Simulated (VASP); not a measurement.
# Zn3O (P3m1) in VASP: further runs

Zn3O is run at these levels: PBE; tasks: single point, relaxation of shape and atoms at fixed volume.

Program: VASP 6.6.1. These are calculated values, not measurements. Logs are shortened: lines on timing, memory, paths and dates and some standing lists are left out, and cuts for length are marked.

## 1. The cell of the first run

Symmetry: P3m1, No. 156, trigonal system. Conventional cell: a = 3.049 Å, b = 3.049 Å, c = 7.067 Å, α = 90.00°, β = 90.00°, γ = 120.00°. Within 2.8 Å of Zn (site symmetry 3m) lie 3 O at 2.01 Å and 3 Zn at 2.77 Å. Zn (site symmetry 3m) has 1 O at 1.92 Å within 2.5 Å. Zn (site symmetry 3m) has 12 Zn at 2.70 to 3.05 Å and 3 O at 3.56 Å within 3.6 Å. O (site symmetry 3m) has 4 Zn at 1.92 to 2.01 Å within 2.5 Å.

## 2. Single point, PBE

File INCAR:

```
ALGO = Normal
EDIFF = 1E-6
ENCUT = 600
GGA = PE
GGA_COMPAT = F
ISIF = 2
ISMEAR = 0
LASPH = T
LCHARG = F
LREAL = F
LWAVE = F
NBANDS = 29
NELM = 120
PREC = Accurate
SIGMA = 0.2
```

File KPOINTS:

```
k-points
0
Gamma
  7 7 3
```

File POSCAR:

```
Zn3O
1.0
    3.0486844383      0.0000000000      0.0000000000
   -1.5243422191      2.6402381717      0.0000000000
    0.0000000000      0.0000000000      7.0670037410
Zn O
3 1
Direct
    0.0000000000      0.0000000000      0.0627253042
    0.3333333333      0.6666666667      0.6552829377
    0.6666666667      0.3333333333      0.3652992689
    0.3333333333      0.6666666667      0.9266924891
```

Potentials or basis: VASP PAW PBE potentials, release 64 (Zn, O).

Started as:

```sh
$ cat potpaw_PBE.64/Zn/POTCAR potpaw_PBE.64/O/POTCAR > POTCAR
$ mpirun -np 1 vasp_std > vasp.out
```

OUTCAR:

```text
EDIFF = 1E-6
   ENCUT = 600
   GGA = PE
   ISIF = 2
   ISMEAR = 0
   LASPH = T
   LREAL = F
   NELM = 120
   PREC = Accurate

 ion  position               nearest neighbor table
   1  0.000  0.000  0.063-   4 2.01   4 2.01   4 2.01   3 2.77   3 2.77   3 2.77
   2  0.333  0.667  0.655-   4 1.92   3 2.70   3 2.70   3 2.70
   3  0.667  0.333  0.365-   2 2.70   2 2.70   2 2.70   1 2.77   1 2.77   1 2.77
   4  0.333  0.667  0.927-   2 1.92   1 2.01   1 2.01   1 2.01

  LATTYP: Found a hexagonal cell.
 ALAT       =     3.0486844383
 C/A-ratio  =     2.3180502555

  Lattice vectors:

 A1 = (   3.0486844383,   0.0000000000,   0.0000000000)
 A2 = (  -1.5243422191,   2.6402381717,   0.0000000000)
 A3 = (   0.0000000000,   0.0000000000,   7.0670037410)

Analysis of symmetry for initial positions (statically):
=====================================================================
 Subroutine PRICEL returns:
 Original cell was already a primitive cell.

 Routine SETGRP: Setting up the symmetry group for a
 hexagonal supercell.

 Subroutine GETGRP returns: Found  6 space group operations
 (whereof  6 operations were pure point group operations)
 out of a pool of 24 trial point group operations.

The static configuration has the point symmetry C_3v.

Analysis of symmetry for dynamics (positions and initial velocities):
=====================================================================
 Subroutine PRICEL returns:
 Original cell was already a primitive cell.

 Routine SETGRP: Setting up the symmetry group for a
 hexagonal supercell.

 Subroutine GETGRP returns: Found  6 space group operations
 (whereof  6 operations were pure point group operations)
 out of a pool of 24 trial point group operations.

The dynamic configuration has the point symmetry C_3v.

 Subroutine INISYM returns: Found  6 space group operations
 (whereof  6 operations are pure point group operations),
 and found     1 'primitive' translations

----------------------------------------------------------------------------------------

                                     Primitive cell

  volume of cell :      56.8841

  direct lattice vectors                    reciprocal lattice vectors
     3.048684438  0.000000000  0.000000000     0.328010334  0.189376854  0.000000000
    -1.524342219  2.640238172  0.000000000     0.000000000  0.378753709  0.000000000
     0.000000000  0.000000000  7.067003741     0.000000000  0.000000000  0.141502684

  length of vectors
     3.048684438  3.048684438  7.067003741     0.378753709  0.378753709  0.141502684

  position of ions in fractional coordinates (direct lattice)
     0.000000000  0.000000000  0.062725304
     0.333333333  0.666666667  0.655282938
     0.666666667  0.333333333  0.365299269
     0.333333333  0.666666667  0.926692489

  ion indices of the primitive-cell ions
   primitive index   ion index
                 1           1
                 2           2
                 3           3
                 4           4

----------------------------------------------------------------------------------------

 KPOINTS: k-points

Automatic generation of k-mesh.
 Grid dimensions read from file:
 generate k-points for:    7    7    3

 Generating k-lattice:

  Cartesian coordinates                     Fractional coordinates (reciprocal lattice)
     0.046858619  0.027053836  0.000000000     0.142857143  0.000000000  0.000000000
     0.000000000  0.054107673  0.000000000     0.000000000  0.142857143  0.000000000
     0.000000000  0.000000000  0.047167561     0.000000000  0.000000000  0.333333333

  Length of vectors
     0.054107673  0.054107673  0.047167561

  Shift w.r.t. Gamma in fractional coordinates (k-lattice)
     0.000000000  0.000000000  0.000000000

 Subroutine IBZKPT returns following result:
 ===========================================

 Found     20 irreducible k-points:

 Following reciprocal coordinates:
            Coordinates               Weight
  0.000000  0.000000  0.000000      1.000000
  0.142857 -0.000000  0.000000      6.000000
  0.285714 -0.000000  0.000000      6.000000
  0.428571 -0.000000  0.000000      6.000000
  0.142857  0.142857  0.000000      6.000000
  0.285714  0.142857  0.000000     12.000000
[... 12 lines left out ...]
  0.428571  0.142857  0.333333     12.000000
  0.285714  0.285714  0.333333     12.000000
   k-points           NKPTS =     20   k-points in BZ     NKDIM =     20   number of bands    NBANDS=     29
   number of dos      NEDOS =    301   number of ions     NIONS =      4
   total plane-waves  NPLWV =  32256
   dimension x,y,z NGX =    24 NGY =   24 NGZ =   56
   dimension x,y,z NGXF=    48 NGYF=   48 NGZF=  112
   ions per type =               3   1
   NGX,Y,Z   is equivalent  to a cutoff of  13.09, 13.09, 13.17 a.u.
   NGXF,Y,Z  is equivalent  to a cutoff of  26.17, 26.17, 26.35 a.u.
 SYSTEM =  unknown system
   PREC   = accura    normal or accurate (medium, high low for compatibility)
   ISTART =      0    job   : 0-new  1-cont  2-samecut
   ICHARG =      2    charge: 1-file 2-atom 10-const
   ISPIN  =      1    spin polarized calculation?
   LNONCOLLINEAR =      F non collinear calculations
   LSORBIT =      F    spin-orbit coupling
   LASPH  =      T    aspherical Exc in radial PAW
   ENCUT  =  600.0 eV  44.10 Ry    6.64 a.u.   6.09  6.09 14.11*2*pi/ulx,y,z
   NELM   =    120;   NELMIN=  2; NELMDL= -5     # of ELM steps
   EDIFF  = 0.1E-05   stopping-criterion for ELM
   LREAL  =      F    real-space projection
   EDIFFG = 0.1E-04   stopping-criterion for IOM
   NSW    =      0    number of steps for IOM
   IBRION =     -1    ionic relax: 0-MD 1-quasi-New 2-CG
   NFREE  =      0    steps in history (QN), initial steepest desc. (CG)
   ISIF   =      2    stress and relaxation
   ISYM   =      2    0-nonsym 1-usesym 2-fastsym
   POTIM  = 0.5000    time-step for ionic-motion
   TEBEG  =    0.0;   TEEND  =   0.0 temperature during run
   PSTRESS=    0.0 pullay stress
   NELECT =      42.0000    total number of electrons
   NUPDOWN=      -1.0000    fix difference up-down
   EMIN   =  10.00;   EMAX   =-10.00  energy-range for DOS
   EFERMI =   0.00;   METHOD = LEGACY
   ISMEAR =     0;   SIGMA  =   0.20  broadening in eV -4-tet -1-fermi 0-gaus
   EFERMI_NEDOS =   21; number of points for ismear=-14 and -15
   IALGO  =     38    algorithm
   IMIX   =      4    mixing-type and parameters
     AMIX     =   0.40;   BMIX     =  1.00
     AMIX_MAG =   1.60;   BMIX_MAG =  1.00
  volume/ion in A,a.u.               =      14.22        95.97
  Fermi-wavevector in a.u.,A,eV,Ry     =   1.479657  2.796146 29.788376  2.189384
  Thomas-Fermi vector in A             =   2.593787
   LORBIT       =      0    0 simple, 1 ext, 2 COOP (PROOUT), +10 PAW based schemes
   GGA     = PE    functional components
   LHFCALC =     F    Hartree Fock is set to
   AEXX    =    0.0000 exact exchange contribution
   IVDW    =     0    specifies the selected vdW correction
   LEPSILON=     F    determine dielectric tensor
   LRPA    =     F    only Hartree local field effects (RPA)
 non-spin polarized calculation
 Gauss-broadening in eV      SIGMA  =   0.20
  energy-cutoff  :      600.00
  volume of cell :       56.88
 maximum number of plane-waves:      1916
   NGX = 13   NGY = 13   NGZ = 29

 number of electron      42.0000039 magnetization

 Free energy of the ion-electron system (eV)
  ---------------------------------------------------
  ext. energy  EPLUGINS =         0.00000000
  ---------------------------------------------------
  free energy    TOTEN  =       -10.52814467 eV

  energy without entropy =      -10.51387413  energy(sigma->0) =      -10.52100940

 E-fermi :   2.5787     XC(G=0): -11.0787

 val. band max:        2.4755613066   @ k =   0.0000   0.0000   0.0000
 cond. band min:       2.6263105281   @ k =   0.4286   0.1429   0.0000
 fundamental gap:      0.1507492215
 Fermi energy:         2.5786604057

 k-point     1 :       0.0000    0.0000    0.0000
  band No.  band energies     occupation
      1     -16.6073      2.00000
      2      -6.0674      2.00000
      3      -5.6936      2.00000
      4      -5.1899      2.00000
      5      -4.9884      2.00000
      6      -4.9884      2.00000
[... 21 lines left out ...]
     28      15.6170      0.00000
     29      16.8796      0.00000

 k-point     2 :       0.1429   -0.0000    0.0000
  band No.  band energies     occupation
      1     -16.4933      2.00000
      2      -5.7265      2.00000
      3      -5.5669      2.00000
      4      -5.1107      2.00000
      5      -4.9885      2.00000
      6      -4.9573      2.00000
[... 21 lines left out ...]
     28      14.7921      0.00000
     29      14.8585      0.00000

 k-point     3 :       0.2857   -0.0000    0.0000
  band No.  band energies     occupation
      1     -16.2256      2.00000
      2      -5.4591      2.00000
      3      -5.2314      2.00000
      4      -5.1597      2.00000
      5      -4.9822      2.00000
      6      -4.9213      2.00000
[... 21 lines left out ...]
     28      12.3271      0.00000
     29      13.2775      0.00000

 k-point     4 :       0.4286   -0.0000    0.0000
  band No.  band energies     occupation
      1     -15.9983      2.00000
      2      -5.4909      2.00000
      3      -5.3070      2.00000
      4      -5.1894      2.00000
      5      -5.0017      2.00000
      6      -4.9182      2.00000
[... 469 lines left out ...]
     28      11.5745      0.00000
     29      13.4808      0.00000

 k-point    19 :       0.4286    0.1429    0.3333
  band No.  band energies     occupation
      1     -15.9361      2.00000
      2      -5.3780      2.00000
      3      -5.2800      2.00000
      4      -5.1674      2.00000
      5      -5.0423      2.00000
      6      -4.9800      2.00000
[... 21 lines left out ...]
     28      12.2046      0.00000
     29      12.5233      0.00000

 k-point    20 :       0.2857    0.2857    0.3333
  band No.  band energies     occupation
      1     -15.9103      2.00000
      2      -5.3098      2.00000
      3      -5.1928      2.00000
      4      -5.1145      2.00000
      5      -4.9906      2.00000
      6      -4.9735      2.00000
[... 21 lines left out ...]
     28      11.6594      0.00000
     29      12.4210      0.00000

------------------------ aborting loop because EDIFF is reached ----------------------------------------

  FORCE on cell =-STRESS in cart. coord.  units (eV):
  Direction    XX          YY          ZZ          XY          YZ          ZX
  --------------------------------------------------------------------------------------
  -------------------------------------------------------------------------------------
  Total        0.0977380      0.0977380      0.0607073      0.0000000     -0.0000000      0.0000000
  in kB        2.7528533      2.7528533      1.7098609      0.0000000     -0.0000000      0.0000000
  external PRESSURE =       2.4051892 kB  Pullay stress =       0.0000000 kB

 VOLUME and BASIS-vectors are now :
 -----------------------------------------------------------------------------
  energy-cutoff  :      600.00
  volume of cell :       56.88
      direct lattice vectors                 reciprocal lattice vectors
     3.048684438  0.000000000  0.000000000     0.328010334  0.189376854  0.000000000
    -1.524342219  2.640238172  0.000000000     0.000000000  0.378753709  0.000000000
     0.000000000  0.000000000  7.067003741     0.000000000  0.000000000  0.141502684

 POSITION                                       TOTAL-FORCE (eV/Angst)
 -----------------------------------------------------------------------------------
      0.00000      0.00000      0.44328         0.000000      0.000000      0.037536
     -0.00000      1.76016      4.63089         0.000000     -0.000000     -0.092428
      1.52434      0.88008      2.58157        -0.000000     -0.000000     -0.004081
     -0.00000      1.76016      6.54894         0.000000      0.000000      0.058972
 -----------------------------------------------------------------------------------
    total drift:                                0.000000      0.000000     -0.000827

  FREE ENERGIE OF THE ION-ELECTRON SYSTEM (eV)
  ---------------------------------------------------
  free  energy   TOTEN  =       -10.5281446737 eV

  energy  without entropy=      -10.5138741348  energy(sigma->0) =      -10.52100940
```

It took 29 s on 1 thread of Intel Xeon 8481C, shared host; peak memory 0.19 GiB.

What came out:

* Free energy: -10.5281 eV
* Pressure: 0.2 GPa
* Largest force: 0.092 eV/Å
* Band gap on the k mesh: zero (bands 21 and 22 overlap by 0.76 eV)

Forces in eV/Å, atoms in the order of the input:
```
Zn   0.000  0.000  0.038
Zn   0.000  0.000 -0.092
Zn   0.000  0.000 -0.004
O    0.000  0.000  0.059
```

Caveat: semilocal functionals underestimate gaps, and a narrow one can read as zero.

## 3. Relaxation of shape and atoms at fixed volume, PBE (13.45 Å³/atom)

This run uses another cell than the first one, of 13.45 Å³/atom.

File INCAR:

```
ALGO = Normal
EDIFF = 1E-7
EDIFFG = -0.01
ENCUT = 600
GGA = PE
GGA_COMPAT = F
IBRION = 2
ISIF = 4
ISMEAR = 0
LASPH = T
LCHARG = F
LREAL = F
LWAVE = F
NELM = 120
NELMIN = 4
NSW = 50
PREC = Accurate
SIGMA = 0.1
```

File KPOINTS:

```
k-points
0
Gamma
  12 12 6
```

File POSCAR:

```
Zn3O
1.0
    3.0256591719      0.0000000000      0.0000000000
   -1.5128295859      2.6202977060      0.0000000000
    0.0000000000      0.0000000000      6.7868001301
Zn O
3 1
Direct
    0.0000000000      0.0000000000      0.0653820894
    0.3333333333      0.6666666667      0.6490219769
    0.6666666667      0.3333333333      0.3680336303
    0.3333333333      0.6666666667      0.9275623032
```

Potentials or basis: VASP PAW PBE potentials, release 64 (Zn, O).

Started as:

```sh
$ cat potpaw_PBE.64/Zn/POTCAR potpaw_PBE.64/O/POTCAR > POTCAR
$ mpirun -np 1 vasp_std > vasp.out
```

Run time: 14 min. Hardware: 1 thread of Oxide Virtual Turin-like, shared host; peak memory 0.24 GiB.

It converged, with:

| Quantity | Value |
| --- | --- |
| Free energy | -10.4523 eV |
| Energy gained by relaxing | 1.5 meV/atom |
| Ionic steps | 7 |
| Pressure after relaxing | 5.2 GPa |
| Largest force after relaxing | 0.004 eV/Å |
| Band gap on the k mesh | zero (bands 21 and 22 overlap by 0.45 eV) |

Forces on the atoms (eV/Å):
```
Zn   0.000  0.000  0.001
Zn   0.000  0.000 -0.004
Zn   0.000  0.000  0.002
O    0.000  0.000  0.000
```

The path:
```csv
step,energy change (eV),largest force (eV/Å),pressure (GPa),volume (Å³)
1,0.0000,0.2802,6.13,53.81
2,-0.0050,0.1275,5.42,53.81
3,-0.0050,0.1323,5.40,53.81
4,-0.0058,0.0194,5.24,53.81
5,-0.0058,0.0221,5.24,53.81
6,-0.0059,0.0103,5.25,53.81
7,-0.0059,0.0037,5.25,53.81
```

Final structure:
```
Zn O
1.0
     3.01485    0.00000    0.00000
    -1.50743    2.61094    0.00000
     0.00000    0.00000    6.83554
Zn O
3 1
Direct
  0.00000 0.00000 0.06817
  0.33333 0.66667 0.64817
  0.66667 0.33333 0.36726
  0.33333 0.66667 0.92640
```

Levels at points of the mesh, in eV from the Fermi level:
```tsv
k point	band 18	band 19	band 20	band 21	band 22	band 23	band 24	band 25
(0.00, 0.00, 0.00)	-6.05	-1.74	-1.57	-1.57	0.53	7.04	8.91	12.00
(0.50, 0.00, 0.00)	-4.07	-2.59	-2.44	-1.93	-0.12	3.01	5.21	6.39
(0.00, 0.00, 0.50)	-4.91	-4.24	-1.57	-1.57	3.45	4.00	11.71	12.15
(0.50, 0.00, 0.50)	-4.14	-2.70	-2.41	-1.90	1.00	1.55	5.20	7.00
```

Caveat: semilocal functionals underestimate gaps, and a narrow one can read as zero.

## 4. Relaxation of shape and atoms at fixed volume, PBE (13.88 Å³/atom)

This run uses another cell than the first one, of 13.88 Å³/atom.

File INCAR:

```
SYSTEM = Zn3O
  ALGO = Normal
  EDIFF = 1E-7
  EDIFFG = -0.01
  ENCUT = 600
  GGA = PE
  GGA_COMPAT = .FALSE.
  IBRION = 2
  ISIF = 4
  ISMEAR = 0
  LASPH = .TRUE.
  LCHARG = .FALSE.
  LREAL = .FALSE.
  LWAVE = .FALSE.
  NELM = 120
  NELMIN = 4
  NSW = 50
  PREC = Accurate
  SIGMA = 0.1
```

File KPOINTS:

```
k-points
0
G
  12 12 6
  0 0 0
```

File POSCAR:

```
Zn3O
1.0
    3.0668633792      0.0000000000      0.0000000000
   -1.5334316896      2.6559815963      0.0000000000
    0.0000000000      0.0000000000      6.8164788357
Zn O
3 1
Direct
    0.0000000000      0.0000000000      0.0631996118
    0.3333333333      0.6666666667      0.6495497165
    0.6666666667      0.3333333333      0.3686855141
    0.3333333333      0.6666666667      0.9285651575
```

Started as:

```sh
$ cat potpaw_PBE.64/Zn/POTCAR potpaw_PBE.64/O/POTCAR > POTCAR
$ mpirun -np 1 vasp_std > vasp.out
```

Run time: 11 min. Hardware: 1 thread of Oxide Virtual Turin-like, shared host; peak memory 0.26 GiB.

It converged, with:

```yaml
Free_energy: -10.4954 eV
Energy_gained_by_relaxing: 1.4 meV/atom
Ionic_steps: 6
Pressure_after_relaxing: 2.6 GPa
Largest_force_after_relaxing: 0.009 eV/Å
Band_gap_on_the_k_mesh: zero (bands 21 and 22 overlap by 0.50 eV)
```

Forces on the atoms (eV/Å):
```
Zn   0.000  0.000 -0.004
Zn   0.000  0.000  0.009
Zn   0.000  0.000 -0.009
O    0.000  0.000  0.004
```

Stress tensor (GPa, compression positive):
```
2.55 0.00 0.00
0.00 2.55 0.00
0.00 0.00 2.64
```

Step by step:
```
step  energy change (eV)  largest force (eV/Å)  pressure (GPa)  volume (Å³)
   1              0.0000                0.2615            3.38        55.52
   2             -0.0045                0.1147            2.76        55.52
   3             -0.0045                0.1226            2.72        55.52
   4             -0.0054                0.0245            2.59        55.52
   5             -0.0054                0.0200            2.58        55.52
   6             -0.0054                0.0092            2.58        55.52
```

Final structure:
```yaml
crystal:
  lattice:
    - [3.05765, 0.00000, 0.00000]
    - [-1.52883, 2.64800, 0.00000]
    - [0.00000, 0.00000, 6.85761]
  atoms:
    - { symbol: Zn, position: [0.00000, 0.00000, 0.06614] }
    - { symbol: Zn, position: [0.33333, 0.66667, 0.64842] }
    - { symbol: Zn, position: [0.66667, 0.33333, 0.36794] }
    - { symbol: O, position: [0.33333, 0.66667, 0.92751] }
```

Levels at points of the mesh, in eV from the Fermi level:
```
           k point  band 18  band 19  band 20  band 21  band 22  band 23  band 24  band 25
(0.00, 0.00, 0.00)    -5.99    -1.63    -1.63    -1.63     0.47     6.88     8.82    11.58
(0.50, 0.00, 0.00)    -4.04    -2.56    -2.50    -1.93    -0.09     2.95     5.07     6.26
(0.00, 0.00, 0.50)    -4.77    -4.14    -1.64    -1.64     3.42     3.83    11.61    11.72
(0.50, 0.00, 0.50)    -4.13    -2.65    -2.47    -1.89     1.00     1.50     5.14     6.78
```

Caveat: semilocal functionals underestimate gaps, and a narrow one can read as zero.

## 5. The runs side by side

| task | cell | k mesh | smearing | gap on the mesh (eV) | pressure (GPa) | largest force (eV/Å) |
| --- | --- | --- | --- | --- | --- | --- |
| single point | a = 3.049, b = 3.049, c = 7.067 Å, angles 90.0, 90.0, 120.0°, 4 atoms, atomic positions A | 7 × 7 × 3 | gaussian 0.2 eV | none | 0.2 | 0.09 |
| relaxation of shape and atoms at fixed volume | relaxed from a = 3.026, b = 3.026, c = 6.787 Å, angles 90.0, 90.0, 120.0°, 4 atoms, atomic positions B | 12 × 12 × 6 | gaussian 0.1 eV | none | 5.2 | - |
| relaxation of shape and atoms at fixed volume | relaxed from a = 3.067, b = 3.067, c = 6.816 Å, angles 90.0, 90.0, 120.0°, 4 atoms, atomic positions C | 12 × 12 × 6 | gaussian 0.1 eV | none | 2.6 | 0.01 |

Alike in all rows: level PBE; potentials or basis VASP PAW PBE potentials, release 64 (Zn, O); no spin polarisation; cutoff (eV) 600.

Caveats: semilocal functionals underestimate gaps, and a narrow one can read as zero.

Total energies depend on the potentials used, so only differences within one code and one set of settings carry meaning.

The gap in the log of VASP goes by the Fermi energy; the results here count the filled bands.